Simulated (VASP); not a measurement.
# SmInO (Pmmm) in VASP: single point with PBE

Aim: the single point of SmInO with PBE.

Everything below comes from runs of VASP 6.6.1. Logs are shortened: lines on timing, memory, paths and dates and some standing lists are left out, and cuts for length are marked.

## (1) The cell of the first run

The structure is orthorhombic, space group Pmmm (No. 47). The conventional cell has a = 3.559 Å, b = 4.240 Å, c = 5.340 Å, α = 90.00°, β = 90.00°, γ = 90.00°. Within 4.3 Å of Sm (site symmetry mmm) lie 4 In at 3.21 Å and 4 Sm at 3.56 to 4.24 Å and 8 O at 3.85 Å. Within 2.8 Å of In (site symmetry mmm) lie 2 O at 2.12 Å. O (site symmetry mmm) has 2 In at 2.12 Å within 2.8 Å.

## (2) Single point, PBE

Input file POSCAR:

```
SmInO
1.0
    3.5591635011      0.0000000000      0.0000000000
    0.0000000000      4.2400830631      0.0000000000
    0.0000000000      0.0000000000      5.3395996189
Sm In O
1 1 1
Direct
    0.0000000000      0.0000000000      0.0000000000
    0.5000000000      0.0000000000      0.5000000000
    0.5000000000      0.5000000000      0.5000000000
```

Input file INCAR.step1:

```
PREC = Accurate ; ENCUT = 520
EDIFF = 1E-6 ; ISMEAR = 0
SIGMA = 0.1 ; LREAL = F
LASPH = T ; NELM = 200
ALGO = Normal ; ISIF = 2
LWAVE = F ; LCHARG = T
LMAXMIX = 6 ; GGA = PE
NBANDS = 22 ; GGA_COMPAT = F
NEDOS = 2001 ; LORBIT = 11
```

Input file KPOINTS.step1:

```
Automatic mesh
0
Gamma
  14 12 10
```

Input file INCAR.step2:

```
PREC = Accurate ; ENCUT = 520
EDIFF = 1E-6 ; ISMEAR = -5
SIGMA = 0.1 ; LREAL = F
LASPH = T ; NELM = 200
ALGO = Normal ; ISIF = 2
LWAVE = F ; LCHARG = F
LMAXMIX = 6 ; GGA = PE
LORBIT = 11 ; NEDOS = 1001
ICHARG = 11 ; GGA_COMPAT = F
```

Input file KPOINTS.step2:

```
Automatic mesh
0
Gamma
  21 18 15
```

Potentials or basis: VASP PAW PBE potentials, release 64 (Sm_3, In_d, O), 4f in core.

Run with:

```
> cat potpaw_PBE.64/Sm_3/POTCAR potpaw_PBE.64/In_d/POTCAR potpaw_PBE.64/O/POTCAR > POTCAR
> cp INCAR.step1 INCAR
> cp KPOINTS.step1 KPOINTS
> mpirun -np 1 vasp_std > vasp.out
> cp INCAR.step2 INCAR
> cp KPOINTS.step2 KPOINTS
> mpirun -np 1 vasp_std > vasp.out
```

OUTCAR:

```text
PREC = Accurate
   ENCUT = 520
   EDIFF = 1E-6
   ISMEAR = -5
   LREAL = F
   LASPH = T
   NELM = 200
   ISIF = 2
   GGA = PE
   LORBIT = 11
   ICHARG = 11

 ion  position               nearest neighbor table
   1  0.000  0.000  0.000-   2 3.21   2 3.21   2 3.21   2 3.21
   2  0.500  0.000  0.500-   3 2.12   3 2.12   1 3.21   1 3.21   1 3.21   1 3.21
   3  0.500  0.500  0.500-   2 2.12   2 2.12

  LATTYP: Found a simple orthorhombic cell.
 ALAT       =     3.5591635011
 B/A-ratio  =     1.1913144934
 C/A-ratio  =     1.5002400472

  Lattice vectors:

 A1 = (   3.5591635011,   0.0000000000,   0.0000000000)
 A2 = (   0.0000000000,   4.2400830631,   0.0000000000)
 A3 = (   0.0000000000,   0.0000000000,   5.3395996189)

Analysis of symmetry for initial positions (statically):
=====================================================================
 Subroutine PRICEL returns:
 Original cell was already a primitive cell.

 Routine SETGRP: Setting up the symmetry group for a
 simple orthorhombic supercell.

 Subroutine GETGRP returns: Found  8 space group operations
 (whereof  8 operations were pure point group operations)
 out of a pool of  8 trial point group operations.

The static configuration has the point symmetry D_2h.

Analysis of symmetry for dynamics (positions and initial velocities):
=====================================================================
 Subroutine PRICEL returns:
 Original cell was already a primitive cell.

 Routine SETGRP: Setting up the symmetry group for a
 simple orthorhombic supercell.

 Subroutine GETGRP returns: Found  8 space group operations
 (whereof  8 operations were pure point group operations)
 out of a pool of  8 trial point group operations.

The dynamic configuration has the point symmetry D_2h.

 Subroutine INISYM returns: Found  8 space group operations
 (whereof  8 operations are pure point group operations),
 and found     1 'primitive' translations

----------------------------------------------------------------------------------------

                                     Primitive cell

  volume of cell :      80.5807

  direct lattice vectors                    reciprocal lattice vectors
     3.559163501  0.000000000  0.000000000     0.280964895  0.000000000  0.000000000
     0.000000000  4.240083063  0.000000000     0.000000000  0.235844436  0.000000000
     0.000000000  0.000000000  5.339599619     0.000000000  0.000000000  0.187279959

[... 88 lines left out ...]
   LREAL  =      F    real-space projection
   EDIFFG = 0.1E-04   stopping-criterion for IOM
   NSW    =      0    number of steps for IOM
   IBRION =     -1    ionic relax: 0-MD 1-quasi-New 2-CG
   NFREE  =      0    steps in history (QN), initial steepest desc. (CG)
   ISIF   =      2    stress and relaxation
   ISYM   =      2    0-nonsym 1-usesym 2-fastsym
   POTIM  = 0.5000    time-step for ionic-motion
   TEBEG  =    0.0;   TEEND  =   0.0 temperature during run
   PSTRESS=    0.0 pullay stress
   NELECT =      30.0000    total number of electrons
   NUPDOWN=      -1.0000    fix difference up-down
   EMIN   =  10.00;   EMAX   =-10.00  energy-range for DOS
   EFERMI =   0.00;   METHOD = LEGACY
   ISMEAR =    -5;   SIGMA  =   0.10  broadening in eV -4-tet -1-fermi 0-gaus
   EFERMI_NEDOS =   21; number of points for ismear=-14 and -15
   IALGO  =     38    algorithm
   IMIX   =      4    mixing-type and parameters
     AMIX     =   0.40;   BMIX     =  1.00
     AMIX_MAG =   1.60;   BMIX_MAG =  1.00
  volume/ion in A,a.u.               =      26.86       181.26
  Fermi-wavevector in a.u.,A,eV,Ry     =   1.177710  2.225549 18.871282  1.387000
  Thomas-Fermi vector in A             =   2.314052
   LORBIT       =     11    0 simple, 1 ext, 2 COOP (PROOUT), +10 PAW based schemes
   GGA     = PE    functional components
   LHFCALC =     F    Hartree Fock is set to
   AEXX    =    0.0000 exact exchange contribution
   IVDW    =     0    specifies the selected vdW correction
   LEPSILON=     F    determine dielectric tensor
   LRPA    =     F    only Hartree local field effects (RPA)
 non-spin polarized calculation
 Fermi weights with tetrahedron method with Bloechl corrections
  energy-cutoff  :      520.00
  volume of cell :       80.58
 maximum number of plane-waves:      2190
 NGX is ok and might be reduce to    28

 number of electron      30.0000006 magnetization

 Free energy of the ion-electron system (eV)
  ---------------------------------------------------
  ext. energy  EPLUGINS =         0.00000000
  ---------------------------------------------------
  free energy    TOTEN  =       -12.33684106 eV

  energy without entropy =      -12.33684106  energy(sigma->0) =      -12.33684106

 E-fermi :   3.4345     XC(G=0):  -9.1056

 val. band max:        3.4612613581   @ k =   0.2857   0.1111   0.3333
 cond. band min:       3.4207155389   @ k =   0.3333   0.0556   0.0000
 fundamental gap:     -0.0405458193
 Fermi energy:         3.4344524547

 k-point     1 :       0.0000    0.0000    0.0000
  band No.  band energies     occupation
      1     -38.5497      2.00000
      2     -18.0174      2.00000
      3     -17.9356      2.00000
      4     -17.5481      2.00000
      5     -14.5384      2.00000
      6     -10.7606      2.00000
[... 505 lines left out ...]
      6     -10.7566      2.00000
[... 11 lines left out ...]
     18       5.4626      0.00000
     19       6.6536      0.00000

 [... further k-points ...]
[... 5 lines left out ...]
  --------------------------------------------------------------------------------------
  -------------------------------------------------------------------------------------
  Total        0.1309658      0.3571975      0.1470512      0.0000000      0.0000000      0.0000000
  in kB        2.6039794      7.1021189      2.9238026      0.0000000      0.0000000      0.0000000
  external PRESSURE =       4.2099670 kB  Pullay stress =       0.0000000 kB

 VOLUME and BASIS-vectors are now :
 -----------------------------------------------------------------------------
  energy-cutoff  :      520.00
  volume of cell :       80.58
      direct lattice vectors                 reciprocal lattice vectors
     3.559163501  0.000000000  0.000000000     0.280964895  0.000000000  0.000000000
     0.000000000  4.240083063  0.000000000     0.000000000  0.235844436  0.000000000
     0.000000000  0.000000000  5.339599619     0.000000000  0.000000000  0.187279959

 POSITION                                       TOTAL-FORCE (eV/Angst)
 -----------------------------------------------------------------------------------
      0.00000      0.00000      0.00000         0.000000      0.000000      0.000000
      1.77958      0.00000      2.66980         0.000000      0.000000      0.000000
      1.77958      2.12004      2.66980         0.000000      0.000000      0.000000
 -----------------------------------------------------------------------------------
    total drift:                                0.000000     -0.000000      0.000000

  FREE ENERGIE OF THE ION-ELECTRON SYSTEM (eV)
  ---------------------------------------------------
  free  energy   TOTEN  =       -12.3368410568 eV

  energy  without entropy=      -12.3368410568  energy(sigma->0) =      -12.33684106

 total charge

# of ion       s       p       d       tot
------------------------------------------
    1        2.181   5.869   0.910   8.960
    2        0.891   0.665   9.920  11.476
    3        1.600   3.265   0.000   4.865
--------------------------------------------------
tot          4.672   9.798  10.830  25.300
```

OSZICAR.step1:

```text
N       E                     dE             d eps       ncg     rms          rms(c)
DAV:   1     0.265540307441E+03    0.26554E+03   -0.14024E+04 14808   0.146E+03
DAV:   2     0.110261086273E+02   -0.25451E+03   -0.24177E+03 15726   0.377E+02
DAV:   3    -0.143853689504E+02   -0.25411E+02   -0.24248E+02 19202   0.116E+02
DAV:   4    -0.152741497666E+02   -0.88878E+00   -0.88642E+00 16598   0.225E+01
DAV:   5    -0.153036220205E+02   -0.29472E-01   -0.29466E-01 20080   0.418E+00    0.108E+01
DAV:   6    -0.139698958808E+02    0.13337E+01   -0.31021E+01 20816   0.319E+01    0.129E+01
DAV:   7    -0.125261696842E+02    0.14437E+01   -0.10575E+01 23370   0.160E+01    0.331E+00
DAV:   8    -0.123497967533E+02    0.17637E+00   -0.99505E-01 19086   0.571E+00    0.113E+00
DAV:   9    -0.123476823690E+02    0.21144E-02   -0.10556E-01 21418   0.217E+00    0.883E-01
DAV:  10    -0.123500694426E+02   -0.23871E-02   -0.59532E-02 22306   0.138E+00    0.511E-01
DAV:  11    -0.123468699318E+02    0.31995E-02   -0.33236E-02 22310   0.895E-01    0.210E-01
DAV:  12    -0.123464029792E+02    0.46695E-03   -0.16995E-03 19076   0.235E-01    0.951E-02
DAV:  13    -0.123463476985E+02    0.55281E-04   -0.12507E-03 22704   0.176E-01    0.465E-02
DAV:  14    -0.123463329049E+02    0.14794E-04   -0.27210E-04 21768   0.922E-02    0.189E-02
DAV:  15    -0.123463327646E+02    0.14030E-06   -0.14728E-05 15840   0.189E-02    0.188E-02
DAV:  16    -0.123463265728E+02    0.61919E-05   -0.24037E-05 17792   0.269E-02    0.233E-03
DAV:  17    -0.123463267687E+02   -0.19591E-06   -0.18192E-06 14220   0.713E-03
   1 F= -.12346327E+02 E0= -.12337965E+02  d E =-.167240E-01
```

Run time: 19 min. Hardware: 1 thread of Intel Xeon Platinum 8559C (Emerald Rapids), shared host; peak memory 1.4 GiB.

Results:

| Property | Result |
| --- | --- |
| Valence electrons inside the program's atomic spheres | Sm 8.96; In 11.48; O 4.87 |

Levels at points of the mesh, in eV from the Fermi level:
```tsv
k point	band 11	band 12	band 13	band 14	band 15	band 16	band 17	band 18	band 19
(0.00, 0.00, 0.00)	-4.91	-4.48	-3.07	-1.97	-1.28	-0.27	2.07	2.17	3.00
(0.00, 0.50, 0.00)	-7.22	-2.57	-1.61	-0.87	0.24	0.82	1.22	1.58	2.98
```

Caveat: spin-orbit coupling is left out, which moves the levels of the heavy elements; the 4f electrons are frozen in the core, so they carry no moment and show no levels; the run has no spin polarisation. Spin polarisation is off, so any magnetic state and its effect on volume and gap are missing.
